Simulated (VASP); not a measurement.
# AlV2N3 (P6_3/mmc) in VASP: single point with PBE

Aim: the single point of AlV2N3 with PBE.

All numbers are computed with VASP 6.6.1; they aren't measurements. Logs are shortened: lines on timing, memory, paths and dates and some standing lists are left out, and cuts for length are marked.

**1. The cell of the first run**

Symmetry: P6_3/mmc, No. 194, hexagonal system. The conventional cell has a = 3.321 Å, b = 3.321 Å, c = 12.794 Å, α = 90.00°, β = 90.00°, γ = 120.00°. Within 2.5 Å of Al (site symmetry -6m2) lie 5 N at 1.92 to 2.08 Å. Within 2.6 Å of V (site symmetry 3m) lie 5 N at 1.93 to 2.29 Å. N (site symmetry 3m) has 4 V at 1.93 to 2.03 Å and 1 Al at 2.08 Å within 2.6 Å. Within 2.5 Å of N (site symmetry -6m2) lie 3 Al at 1.92 Å and 2 V at 2.29 Å.

**2. Single point, PBE**

The input, INCAR:

```
SYSTEM = AlV2N3
PREC = Accurate
ENCUT = 520
EDIFF = 1E-6
ISMEAR = 0
SIGMA = 0.1
LREAL = .False.
LASPH = .True.
NELM = 100
ALGO = Normal
ISIF = 2
LWAVE = .False.
LCHARG = .False.
GGA = PE
NBANDS = 56
```

The input, KPOINTS:

```
Automatic mesh
0
Gamma
  12 12 4
  0 0 0
```

The input, POSCAR:

```
AlV2N3
1.0
    3.3206781019      0.0000000000      0.0000000000
   -1.6603390510      2.8757915940      0.0000000000
    0.0000000000      0.0000000000     12.7944682969
Al V N
2 4 6
Direct
    0.3333333333      0.6666666667      0.2500000000
    0.6666666667      0.3333333333      0.7500000000
    0.3333333333      0.6666666667      0.9286798785
    0.3333333333      0.6666666667      0.5713201215
    0.6666666667      0.3333333333      0.0713201215
    0.6666666667      0.3333333333      0.4286798785
    0.3333333333      0.6666666667      0.0870889360
    0.3333333333      0.6666666667      0.4129110640
    0.3333333333      0.6666666667      0.7500000000
    0.6666666667      0.3333333333      0.2500000000
    0.6666666667      0.3333333333      0.5870889360
    0.6666666667      0.3333333333      0.9129110640
```

Potentials or basis: VASP PAW PBE potentials, release 64 (Al, V_sv, N).

On the command line:

```console
> cat potpaw_PBE.64/Al/POTCAR potpaw_PBE.64/V_sv/POTCAR potpaw_PBE.64/N/POTCAR > POTCAR
> mpirun -np 1 vasp_std > vasp.out
```

OUTCAR:

```text
SYSTEM = AlV2N3
   PREC = Accurate
   ENCUT = 520
   EDIFF = 1E-6
   ISMEAR = 0
   LREAL = .False.
   LASPH = .True.
   NELM = 100
   ISIF = 2
   GGA = PE

 ion  position               nearest neighbor table
   1  0.333  0.667  0.250-  10 1.92  10 1.92  10 1.92   7 2.08   8 2.08   6 2.98   5 2.98   6 2.98
                             5 2.98   5 2.98   6 2.98
   2  0.667  0.333  0.750-   9 1.92   9 1.92   9 1.92  12 2.08  11 2.08   4 2.98   3 2.98   4 2.98
                             3 2.98   3 2.98   4 2.98
   3  0.333  0.667  0.929-  12 1.93  12 1.93  12 1.93   7 2.03   9 2.29   5 2.65   5 2.65   5 2.65
                             2 2.98   2 2.98   2 2.98
   4  0.333  0.667  0.571-  11 1.93  11 1.93  11 1.93   8 2.03   9 2.29   6 2.65   6 2.65   6 2.65
                             2 2.98   2 2.98   2 2.98
   5  0.667  0.333  0.071-   7 1.93   7 1.93   7 1.93  12 2.03  10 2.29   3 2.65   3 2.65   3 2.65
                             1 2.98   1 2.98   1 2.98
   6  0.667  0.333  0.429-   8 1.93   8 1.93   8 1.93  11 2.03  10 2.29   4 2.65   4 2.65   4 2.65
                             1 2.98   1 2.98   1 2.98
   7  0.333  0.667  0.087-   5 1.93   5 1.93   5 1.93   3 2.03   1 2.08
   8  0.333  0.667  0.413-   6 1.93   6 1.93   6 1.93   4 2.03   1 2.08
   9  0.333  0.667  0.750-   2 1.92   2 1.92   2 1.92   4 2.29   3 2.29
  10  0.667  0.333  0.250-   1 1.92   1 1.92   1 1.92   6 2.29   5 2.29
  11  0.667  0.333  0.587-   4 1.93   4 1.93   4 1.93   6 2.03   2 2.08
  12  0.667  0.333  0.913-   3 1.93   3 1.93   3 1.93   5 2.03   2 2.08

  LATTYP: Found a hexagonal cell.
 ALAT       =     3.3206781019
 C/A-ratio  =     3.8529685517

  Lattice vectors:

 A1 = (   3.3206781019,   0.0000000000,   0.0000000000)
 A2 = (  -1.6603390510,   2.8757915940,   0.0000000000)
 A3 = (   0.0000000000,   0.0000000000,  12.7944682969)

Analysis of symmetry for initial positions (statically):
=====================================================================
 Subroutine PRICEL returns:
 Original cell was already a primitive cell.

 Routine SETGRP: Setting up the symmetry group for a
 hexagonal supercell.

 Subroutine GETGRP returns: Found 24 space group operations
 (whereof 12 operations were pure point group operations)
 out of a pool of 24 trial point group operations.

The static configuration has the point symmetry D_3d.
 The point group associated with its full space group is D_6h.

Analysis of symmetry for dynamics (positions and initial velocities):
=====================================================================
 Subroutine PRICEL returns:
 Original cell was already a primitive cell.

 Routine SETGRP: Setting up the symmetry group for a
 hexagonal supercell.

 Subroutine GETGRP returns: Found 24 space group operations
 (whereof 12 operations were pure point group operations)
 out of a pool of 24 trial point group operations.

The dynamic configuration has the point symmetry D_3d.
 The point group associated with its full space group is D_6h.

 Subroutine INISYM returns: Found 24 space group operations
 (whereof 12 operations are pure point group operations),
 and found     1 'primitive' translations

----------------------------------------------------------------------------------------

                                     Primitive cell

  volume of cell :     122.1818

  direct lattice vectors                    reciprocal lattice vectors
     3.320678102  0.000000000  0.000000000     0.301143311  0.173865172  0.000000000
    -1.660339051  2.875791594  0.000000000     0.000000000  0.347730344  0.000000000
     0.000000000  0.000000000 12.794468297     0.000000000  0.000000000  0.078158777

  length of vectors
     3.320678102  3.320678102 12.794468297     0.347730344  0.347730344  0.078158777

  position of ions in fractional coordinates (direct lattice)
     0.333333333  0.666666667  0.250000000
     0.666666667  0.333333333  0.750000000
     0.333333333  0.666666667  0.928679878
     0.333333333  0.666666667  0.571320122
     0.666666667  0.333333333  0.071320122
     0.666666667  0.333333333  0.428679878
     0.333333333  0.666666667  0.087088936
[... 24 lines left out ...]

Automatic generation of k-mesh.
 Grid dimensions read from file:
 generate k-points for:   12   12    4

 Generating k-lattice:

  Cartesian coordinates                     Fractional coordinates (reciprocal lattice)
     0.025095276  0.014488764  0.000000000     0.083333333  0.000000000  0.000000000
     0.000000000  0.028977529  0.000000000     0.000000000  0.083333333  0.000000000
     0.000000000  0.000000000  0.019539694     0.000000000  0.000000000  0.250000000

  Length of vectors
     0.028977529  0.028977529  0.019539694

  Shift w.r.t. Gamma in fractional coordinates (k-lattice)
     0.000000000  0.000000000  0.000000000

 Subroutine IBZKPT returns following result:
 ===========================================

 Found     57 irreducible k-points:

 Following reciprocal coordinates:
            Coordinates               Weight
  0.000000  0.000000  0.000000      1.000000
  0.083333  0.000000  0.000000      6.000000
  0.166667  0.000000  0.000000      6.000000
  0.250000  0.000000  0.000000      6.000000
  0.333333  0.000000  0.000000      6.000000
  0.416667  0.000000  0.000000      6.000000
[... 16 lines left out ...]
  0.250000  0.000000  0.250000     12.000000
  0.333333  0.000000  0.250000     12.000000
 [... further k-points ...]
   k-points           NKPTS =     57   k-points in BZ     NKDIM =     57   number of bands    NBANDS=     56
   number of dos      NEDOS =    301   number of ions     NIONS =     12
   total plane-waves  NPLWV =  75264
   dimension x,y,z NGX =    28 NGY =   28 NGZ =   96
   dimension x,y,z NGXF=    56 NGYF=   56 NGZF=  192
   ions per type =               2   4   6
   NGX,Y,Z   is equivalent  to a cutoff of  14.02, 14.02, 12.47 a.u.
   NGXF,Y,Z  is equivalent  to a cutoff of  28.04, 28.04, 24.95 a.u.
 SYSTEM =  AlV2N3
   PREC   = accura    normal or accurate (medium, high low for compatibility)
   ISTART =      0    job   : 0-new  1-cont  2-samecut
   ICHARG =      2    charge: 1-file 2-atom 10-const
   ISPIN  =      1    spin polarized calculation?
   LNONCOLLINEAR =      F non collinear calculations
   LSORBIT =      F    spin-orbit coupling
   LASPH  =      T    aspherical Exc in radial PAW
   ENCUT  =  520.0 eV  38.22 Ry    6.18 a.u.   6.17  6.17 23.79*2*pi/ulx,y,z
   NELM   =    100;   NELMIN=  2; NELMDL= -5     # of ELM steps
   EDIFF  = 0.1E-05   stopping-criterion for ELM
   LREAL  =      F    real-space projection
   EDIFFG = 0.1E-04   stopping-criterion for IOM
   NSW    =      0    number of steps for IOM
   IBRION =     -1    ionic relax: 0-MD 1-quasi-New 2-CG
   NFREE  =      0    steps in history (QN), initial steepest desc. (CG)
   ISIF   =      2    stress and relaxation
   ISYM   =      2    0-nonsym 1-usesym 2-fastsym
   POTIM  = 0.5000    time-step for ionic-motion
   TEBEG  =    0.0;   TEEND  =   0.0 temperature during run
   PSTRESS=    0.0 pullay stress
   NELECT =      88.0000    total number of electrons
   NUPDOWN=      -1.0000    fix difference up-down
   EMIN   =  10.00;   EMAX   =-10.00  energy-range for DOS
   EFERMI =   0.00;   METHOD = LEGACY
   ISMEAR =     0;   SIGMA  =   0.10  broadening in eV -4-tet -1-fermi 0-gaus
   EFERMI_NEDOS =   21; number of points for ismear=-14 and -15
   IALGO  =     38    algorithm
   IMIX   =      4    mixing-type and parameters
     AMIX     =   0.40;   BMIX     =  1.00
     AMIX_MAG =   1.60;   BMIX_MAG =  1.00
  volume/ion in A,a.u.               =      10.18        68.71
  Fermi-wavevector in a.u.,A,eV,Ry     =   1.467462  2.773101 29.299401  2.153445
  Thomas-Fermi vector in A             =   2.583077
   LORBIT       =      0    0 simple, 1 ext, 2 COOP (PROOUT), +10 PAW based schemes
   GGA     = PE    functional components
   LHFCALC =     F    Hartree Fock is set to
   AEXX    =    0.0000 exact exchange contribution
   IVDW    =     0    specifies the selected vdW correction
   LEPSILON=     F    determine dielectric tensor
   LRPA    =     F    only Hartree local field effects (RPA)
 non-spin polarized calculation
 Gauss-broadening in eV      SIGMA  =   0.10
  energy-cutoff  :      520.00
  volume of cell :      122.18
 maximum number of plane-waves:      3324
 NGX is ok and might be reduce to    28
   NGX = 13   NGY = 13   NGZ = 47

 number of electron      88.0000001 magnetization

 Free energy of the ion-electron system (eV)
  ---------------------------------------------------
  ext. energy  EPLUGINS =         0.00000000
  ---------------------------------------------------
  free energy    TOTEN  =      -106.26855513 eV

  energy without entropy =     -106.24377941  energy(sigma->0) =     -106.25616727

 E-fermi :   9.3719     XC(G=0): -11.9979

 val. band max:        9.3418916626   @ k =   0.4167   0.1667   0.0000
 cond. band min:       9.3734886723   @ k =   0.4167   0.1667   0.2500
 fundamental gap:      0.0315970097
 Fermi energy:         9.3719134809

 k-point     1 :       0.0000    0.0000    0.0000
  band No.  band energies     occupation
      1     -55.5868      2.00000
      2     -55.5868      2.00000
      3     -55.4747      2.00000
      4     -55.4747      2.00000
      5     -29.5185      2.00000
      6     -29.5169      2.00000
[... 1405 lines left out ...]
     55      11.6791      0.00000
     56      12.3560      0.00000

 [... further k-points ...]

------------------------ aborting loop because EDIFF is reached ----------------------------------------

  FORCE on cell =-STRESS in cart. coord.  units (eV):
  Direction    XX          YY          ZZ          XY          YZ          ZX
  --------------------------------------------------------------------------------------
  -------------------------------------------------------------------------------------
  Total        0.3454622      0.3454622      0.2562103     -0.0000000      0.0000000     -0.0000000
  in kB        4.5300670      4.5300670      3.3597012     -0.0000000      0.0000000     -0.0000000
  external PRESSURE =       4.1399451 kB  Pullay stress =       0.0000000 kB

 VOLUME and BASIS-vectors are now :
 -----------------------------------------------------------------------------
  energy-cutoff  :      520.00
  volume of cell :      122.18
      direct lattice vectors                 reciprocal lattice vectors
     3.320678102  0.000000000  0.000000000     0.301143311  0.173865172  0.000000000
    -1.660339051  2.875791594  0.000000000     0.000000000  0.347730344  0.000000000
     0.000000000  0.000000000 12.794468297     0.000000000  0.000000000  0.078158777

 POSITION                                       TOTAL-FORCE (eV/Angst)
 -----------------------------------------------------------------------------------
     -0.00000      1.91719      3.19862        -0.000000      0.000000      0.000000
      1.66034      0.95860      9.59585        -0.000000     -0.000000      0.000000
     -0.00000      1.91719     11.88197         0.000000     -0.000000     -0.042795
     -0.00000      1.91719      7.30974         0.000000     -0.000000      0.042795
      1.66034      0.95860      0.91250        -0.000000     -0.000000      0.042795
      1.66034      0.95860      5.48473         0.000000      0.000000     -0.042795
     -0.00000      1.91719      1.11426         0.000000      0.000000      0.041283
     -0.00000      1.91719      5.28298         0.000000      0.000000     -0.041283
     -0.00000      1.91719      9.59585         0.000000     -0.000000      0.000000
      1.66034      0.95860      3.19862        -0.000000      0.000000      0.000000
      1.66034      0.95860      7.51149         0.000000     -0.000000      0.041283
      1.66034      0.95860     11.68021        -0.000000     -0.000000     -0.041283
 -----------------------------------------------------------------------------------
    total drift:                                0.000000     -0.000000      0.000000

  FREE ENERGIE OF THE ION-ELECTRON SYSTEM (eV)
  ---------------------------------------------------
  free  energy   TOTEN  =      -106.2685551286 eV

  energy  without entropy=     -106.2437794058  energy(sigma->0) =     -106.25616727
```

Run time: 6.3 min. Hardware: 1 thread of Intel Xeon 6975P-C (Granite Rapids), shared host; peak memory 0.44 GiB.

What came out:

```yaml
Free_energy: -106.2686 eV
Pressure: 0.4 GPa
Largest_force: 0.043 eV/Å
Band_gap_on_the_k_mesh: zero (band 44 reaches 9.85 eV, above the bottom of band 45 at 8.91 eV)
```

Forces on the atoms (eV/Å):
```
Al   0.000  0.000  0.000
Al   0.000  0.000  0.000
V    0.000  0.000 -0.043
V    0.000  0.000  0.043
V    0.000  0.000  0.043
V    0.000  0.000 -0.043
N    0.000  0.000  0.041
N    0.000  0.000 -0.041
N    0.000  0.000  0.000
N    0.000  0.000  0.000
N    0.000  0.000  0.041
N    0.000  0.000 -0.041
```

Caveat: the run has no spin polarisation. With open d or f shells a metallic result of PBE can be an artefact of self-interaction; +U or a hybrid may open a gap.
